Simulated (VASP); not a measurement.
# Cs2SnBr6 (Fm-3m) in VASP: relaxation of cell and atoms with PBEsol+D3(BJ)

Aim: the relaxation of cell and atoms of Cs2SnBr6 with PBEsol+D3(BJ).

Program: VASP 6.6.1. These are calculated values, not measurements. Logs are shortened: lines on timing, memory, paths and dates and some standing lists are left out, and cuts for length are marked.

## Step 1: The cell of the first run

Symmetry: Fm-3m, No. 225, cubic system. Conventional cell: a = 10.986 Å, b = 10.986 Å, c = 10.986 Å, α = 90.00°, β = 90.00°, γ = 90.00°. Cs (site symmetry -43m) has 12 Br at 3.89 Å and 4 Sn at 4.76 Å within 5.1 Å. Sn (site symmetry m-3m) has 6 Br at 2.63 Å within 3.5 Å. Br (site symmetry 4mm) has 1 Sn at 2.63 Å within 3.5 Å.

## Step 2: Relaxation of cell and atoms, PBEsol+D3(BJ)

File INCAR:

```
SYSTEM = Cs2SnBr6
  PREC = Accurate
  ENCUT = 600
  EDIFF = 1E-7
  ISMEAR = 0
  SIGMA = 0.02
  LREAL = .FALSE.
  LASPH = .TRUE.
  NELM = 100
  ALGO = Fast
  ISIF = 3
  LWAVE = .FALSE.
  LCHARG = .FALSE.
  GGA = PS
  IVDW = 12
  IBRION = 2
  NSW = 100
  EDIFFG = -0.002
```

File KPOINTS:

```
regular mesh
0
G
  4 4 4
  0 0 0
```

File POSCAR:

```
Cs2SnBr6
1.0
    0.0000000000      5.4931416073      5.4931416073
    5.4931416073      0.0000000000      5.4931416073
    5.4931416073      5.4931416073      0.0000000000
Cs Sn Br
2 1 6
Direct
    0.7500000000      0.7500000000      0.7500000000
    0.2500000000      0.2500000000      0.2500000000
    0.0000000000      0.0000000000      0.0000000000
    0.2393516100      0.2393516100      0.7606483900
    0.7606483900      0.7606483900      0.2393516100
    0.7606483900      0.2393516100      0.2393516100
    0.2393516100      0.7606483900      0.2393516100
    0.2393516100      0.7606483900      0.7606483900
    0.7606483900      0.2393516100      0.7606483900
```

Potentials or basis: VASP PAW PBE potentials, release 64 (Cs_sv, Sn_d, Br).

On the command line:

```
> cat potpaw_PBE.64/Cs_sv/POTCAR potpaw_PBE.64/Sn_d/POTCAR potpaw_PBE.64/Br/POTCAR > POTCAR
> mpirun -np 1 vasp_std > vasp.out
```

OUTCAR:

```text
SYSTEM = Cs2SnBr6
   PREC = Accurate
   ENCUT = 600
   EDIFF = 1E-7
   ISMEAR = 0
   LREAL = .FALSE.
   LASPH = .TRUE.
   NELM = 100
   ISIF = 3
   GGA = PS
   IVDW = 12
   IBRION = 2
   NSW = 100
   EDIFFG = -0.002
 IVDW          = 12

 ion  position               nearest neighbor table
   1  0.750  0.750  0.750-
   2  0.250  0.250  0.250-
   3  0.000  0.000  0.000-   4 2.63   5 2.63   6 2.63   7 2.63   8 2.63   9 2.63
   4  0.239  0.239  0.761-   3 2.63
   5  0.761  0.761  0.239-   3 2.63
   6  0.761  0.239  0.239-   3 2.63
   7  0.239  0.761  0.239-   3 2.63
   8  0.239  0.761  0.761-   3 2.63
   9  0.761  0.239  0.761-   3 2.63

  LATTYP: Found a face centered cubic cell.
 ALAT       =    10.9862832146

  Lattice vectors:

 A1 = (   0.0000000000,   5.4931416073,   5.4931416073)
 A2 = (   5.4931416073,   0.0000000000,   5.4931416073)
 A3 = (   5.4931416073,   5.4931416073,   0.0000000000)

Analysis of symmetry for initial positions (statically):
=====================================================================
 Subroutine PRICEL returns:
 Original cell was already a primitive cell.

 Routine SETGRP: Setting up the symmetry group for a
 face centered cubic supercell.

 Subroutine GETGRP returns: Found 48 space group operations
 (whereof 48 operations were pure point group operations)
 out of a pool of 48 trial point group operations.

The static configuration has the point symmetry O_h .

Analysis of symmetry for dynamics (positions and initial velocities):
=====================================================================
 Subroutine PRICEL returns:
 Original cell was already a primitive cell.

 Routine SETGRP: Setting up the symmetry group for a
 face centered cubic supercell.

 Subroutine GETGRP returns: Found 48 space group operations
 (whereof 48 operations were pure point group operations)
 out of a pool of 48 trial point group operations.

The dynamic configuration has the point symmetry O_h .

 Subroutine INISYM returns: Found 48 space group operations
 (whereof 48 operations are pure point group operations),
 and found     1 'primitive' translations

----------------------------------------------------------------------------------------

                                     Primitive cell

  volume of cell :     331.5068

  direct lattice vectors                    reciprocal lattice vectors
     0.000000000  5.493141607  5.493141607    -0.091022594  0.091022594  0.091022594
     5.493141607  0.000000000  5.493141607     0.091022594 -0.091022594  0.091022594
     5.493141607  5.493141607  0.000000000     0.091022594  0.091022594 -0.091022594

  length of vectors
     7.768475361  7.768475361  7.768475361     0.157655758  0.157655758  0.157655758

  position of ions in fractional coordinates (direct lattice)
     0.750000000  0.750000000  0.750000000
     0.250000000  0.250000000  0.250000000
     0.000000000  0.000000000  0.000000000
     0.239351610  0.239351610  0.760648390
     0.760648390  0.760648390  0.239351610
     0.760648390  0.239351610  0.239351610
     0.239351610  0.760648390  0.239351610
     0.239351610  0.760648390  0.760648390
     0.760648390  0.239351610  0.760648390

  ion indices of the primitive-cell ions
   primitive index   ion index
                 1           1
                 2           2
                 3           3
                 4           4
                 5           5
                 6           6
                 7           7
                 8           8
                 9           9

----------------------------------------------------------------------------------------

 KPOINTS: regular mesh

Automatic generation of k-mesh.
 Grid dimensions read from file:
 generate k-points for:    4    4    4

 Generating k-lattice:

  Cartesian coordinates                     Fractional coordinates (reciprocal lattice)
    -0.022755649  0.022755649  0.022755649     0.250000000  0.000000000  0.000000000
     0.022755649 -0.022755649  0.022755649     0.000000000  0.250000000  0.000000000
     0.022755649  0.022755649 -0.022755649     0.000000000  0.000000000  0.250000000

  Length of vectors
     0.039413939  0.039413939  0.039413939

  Shift w.r.t. Gamma in fractional coordinates (k-lattice)
     0.000000000  0.000000000  0.000000000

 Subroutine IBZKPT returns following result:
 ===========================================

 Found      8 irreducible k-points:

 Following reciprocal coordinates:
            Coordinates               Weight
  0.000000  0.000000  0.000000      1.000000
  0.250000  0.000000  0.000000      8.000000
  0.500000  0.000000  0.000000      4.000000
  0.250000  0.250000  0.000000      6.000000
  0.500000  0.250000  0.000000     24.000000
 -0.250000  0.250000  0.000000     12.000000
  0.500000  0.500000  0.000000      3.000000
 -0.250000  0.500000  0.250000      6.000000
   k-points           NKPTS =      8   k-points in BZ     NKDIM =      8   number of bands    NBANDS=     44
   number of dos      NEDOS =    301   number of ions     NIONS =      9
   total plane-waves  NPLWV = 262144
   dimension x,y,z NGX =    64 NGY =   64 NGZ =   64
   dimension x,y,z NGXF=   128 NGYF=  128 NGZF=  128
   ions per type =               2   1   6
   NGX,Y,Z   is equivalent  to a cutoff of  13.70, 13.70, 13.70 a.u.
   NGXF,Y,Z  is equivalent  to a cutoff of  27.39, 27.39, 27.39 a.u.
 SYSTEM =  Cs2SnBr6
   PREC   = accura    normal or accurate (medium, high low for compatibility)
   ISTART =      0    job   : 0-new  1-cont  2-samecut
   ICHARG =      2    charge: 1-file 2-atom 10-const
   ISPIN  =      1    spin polarized calculation?
   LNONCOLLINEAR =      F non collinear calculations
   LSORBIT =      F    spin-orbit coupling
   LASPH  =      T    aspherical Exc in radial PAW
   ENCUT  =  600.0 eV  44.10 Ry    6.64 a.u.  15.52 15.52 15.52*2*pi/ulx,y,z
   NELM   =    100;   NELMIN=  2; NELMDL= -5     # of ELM steps
   EDIFF  = 0.1E-06   stopping-criterion for ELM
   LREAL  =      F    real-space projection
   EDIFFG = -.2E-02   stopping-criterion for IOM
   NSW    =    100    number of steps for IOM
   IBRION =      2    ionic relax: 0-MD 1-quasi-New 2-CG
   NFREE  =      1    steps in history (QN), initial steepest desc. (CG)
   ISIF   =      3    stress and relaxation
   ISYM   =      2    0-nonsym 1-usesym 2-fastsym
   POTIM  = 0.5000    time-step for ionic-motion
   TEBEG  =    0.0;   TEEND  =   0.0 temperature during run
   PSTRESS=    0.0 pullay stress
   NELECT =      74.0000    total number of electrons
   NUPDOWN=      -1.0000    fix difference up-down
   EMIN   =  10.00;   EMAX   =-10.00  energy-range for DOS
   EFERMI =   0.00;   METHOD = LEGACY
   ISMEAR =     0;   SIGMA  =   0.02  broadening in eV -4-tet -1-fermi 0-gaus
   EFERMI_NEDOS =   21; number of points for ismear=-14 and -15
   IALGO  =     68    algorithm
   IMIX   =      4    mixing-type and parameters
     AMIX     =   0.40;   BMIX     =  1.00
     AMIX_MAG =   1.60;   BMIX_MAG =  1.00
  volume/ion in A,a.u.               =      36.83       248.57
  Fermi-wavevector in a.u.,A,eV,Ry     =   0.993088  1.876665 13.418402  0.986225
  Thomas-Fermi vector in A             =   2.124946
   LORBIT       =      0    0 simple, 1 ext, 2 COOP (PROOUT), +10 PAW based schemes
   GGA     = PS    functional components
   LHFCALC =     F    Hartree Fock is set to
   AEXX    =    0.0000 exact exchange contribution
   IVDW    =    12    specifies the selected vdW correction
   LEPSILON=     F    determine dielectric tensor
   LRPA    =     F    only Hartree local field effects (RPA)
 conjugate gradient relaxation of ions
 non-spin polarized calculation
 RMM-DIIS sequential band-by-band and
 Gauss-broadening in eV      SIGMA  =   0.02
  energy-cutoff  :      600.00
  volume of cell :      331.51
 maximum number of plane-waves:     11096
 NGX is ok and might be reduce to    64
   NGX = 31   NGY = 31   NGZ = 31

--------------------------------------- Ionic step        1  -------------------------------------------

 number of electron      74.0000002 magnetization

 Free energy of the ion-electron system (eV)
  ---------------------------------------------------
  ext. energy  EPLUGINS =         0.00000000
  ---------------------------------------------------
  free energy    TOTEN  =       -28.54324949 eV

  energy without entropy =      -28.54324949  energy(sigma->0) =      -28.54324949

 E-fermi :  -0.0949     XC(G=0):  -8.1264

 val. band max:       -0.2067520784   @ k =   0.0000   0.0000   0.0000
 cond. band min:       1.1735052603   @ k =   0.0000   0.0000   0.0000
 fundamental gap:      1.3802573386
 Fermi energy:        -0.0948959495

 k-point     1 :       0.0000    0.0000    0.0000
  band No.  band energies     occupation
      1     -20.9970      2.00000
      2     -20.9970      2.00000
      3     -20.8996      2.00000
      4     -20.8996      2.00000
      5     -20.8996      2.00000
      6     -19.6983      2.00000
[... 499 lines left out ...]
  FREE ENERGIE OF THE ION-ELECTRON SYSTEM (eV)
  ---------------------------------------------------
  free  energy   TOTEN  =       -30.5637110905 eV

  energy  without entropy=      -30.5637110905  energy(sigma->0) =      -30.56371109

[... ionic steps 4 to 9 ...]

--------------------------------------- Ionic step       10  -------------------------------------------

 number of electron      74.0000001 magnetization

------------------------ aborting loop because EDIFF is reached ----------------------------------------

 Edisp (eV)   -2.22332

 E8    (eV) :    -1.5240
[... 83 lines left out ...]
  energy  without entropy=      -30.6982457845  energy(sigma->0) =      -30.69824578

--------------------------------------- Ionic step       12  -------------------------------------------

 number of electron      74.0000001 magnetization

 Free energy of the ion-electron system (eV)
  ---------------------------------------------------
  ext. energy  EPLUGINS =         0.00000000
  ---------------------------------------------------
  free energy    TOTEN  =       -28.47277125 eV

  energy without entropy =      -28.47277125  energy(sigma->0) =      -28.47277125

 E-fermi :   0.8539     XC(G=0):  -8.7885

 val. band max:        0.7466532288   @ k =   0.0000   0.0000   0.0000
 cond. band min:       1.7716593376   @ k =   0.0000   0.0000   0.0000
 fundamental gap:      1.0250061088
 Fermi energy:         0.8538579009

 k-point     1 :       0.0000    0.0000    0.0000
  band No.  band energies     occupation
      1     -20.1664      2.00000
      2     -20.1664      2.00000
      3     -20.0600      2.00000
      4     -20.0600      2.00000
      5     -20.0600      2.00000
      6     -18.6198      2.00000
[... 405 lines left out ...]
  FREE ENERGIE OF THE ION-ELECTRON SYSTEM (eV)
  ---------------------------------------------------
  free  energy   TOTEN  =       -30.6982558902 eV

  energy  without entropy=      -30.6982558902  energy(sigma->0) =      -30.69825589

 reached required accuracy - stopping structural energy minimisation
```

Run time: 17 min. Hardware: 1 thread of Intel Xeon 6975P-C (Granite Rapids), shared host; peak memory 0.72 GiB.

Results:

```yaml
Free_energy: -30.6983 eV
Relaxed_volume: 32.25 Å³/atom
Relaxed_cell: a = 7.432 Å, b = 7.432 Å, c = 7.432 Å, α = 60.00°, β = 60.00°, γ = 60.00°
Space_group_after_relaxing_to_0.1_Å: Fm-3m (No. 225)
Energy_gained_by_relaxing: 24.4 meV/atom
Ionic_steps: 12
Pressure_after_relaxing: 0.0 GPa
Band_gap_on_the_k_mesh: 1.02 eV
Dispersion_energy_per_atom: -0.247 eV
```

The path:
```csv
step,energy change (eV),largest force (eV/Å),pressure (GPa),volume (Å³)
1,0.0000,0.0070,-1.43,331.51
2,-0.0829,0.3577,-0.23,315.99
3,-0.0846,0.4204,-0.01,313.62
4,-0.1328,0.3510,0.01,307.97
5,-0.2132,0.1380,0.25,291.41
6,-0.2156,0.0785,0.37,287.27
7,-0.2158,0.0904,0.34,288.10
8,-0.2142,0.0966,-0.41,293.61
9,-0.2192,0.0047,-0.01,290.54
10,-0.2192,0.0064,0.00,290.49
11,-0.2192,0.0048,0.00,290.41
12,-0.2192,0.0011,0.00,290.23
```

Final structure:
```
CELL_PARAMETERS angstrom
0.00000 5.25497 5.25497
5.25497 0.00000 5.25497
5.25497 5.25497 0.00000
ATOMIC_POSITIONS crystal
Cs 0.75000 0.75000 0.75000
Cs 0.25000 0.25000 0.25000
Sn 0.00000 0.00000 0.00000
Br 0.24864 0.24864 0.75136
Br 0.75136 0.75136 0.24864
Br 0.75136 0.24864 0.24864
Br 0.24864 0.75136 0.24864
Br 0.24864 0.75136 0.75136
Br 0.75136 0.24864 0.75136
```

Caveat: the PAW data sets were made with another functional, which shifts forces and pressure a little; spin-orbit coupling is left out, which moves the levels of the heavy elements.
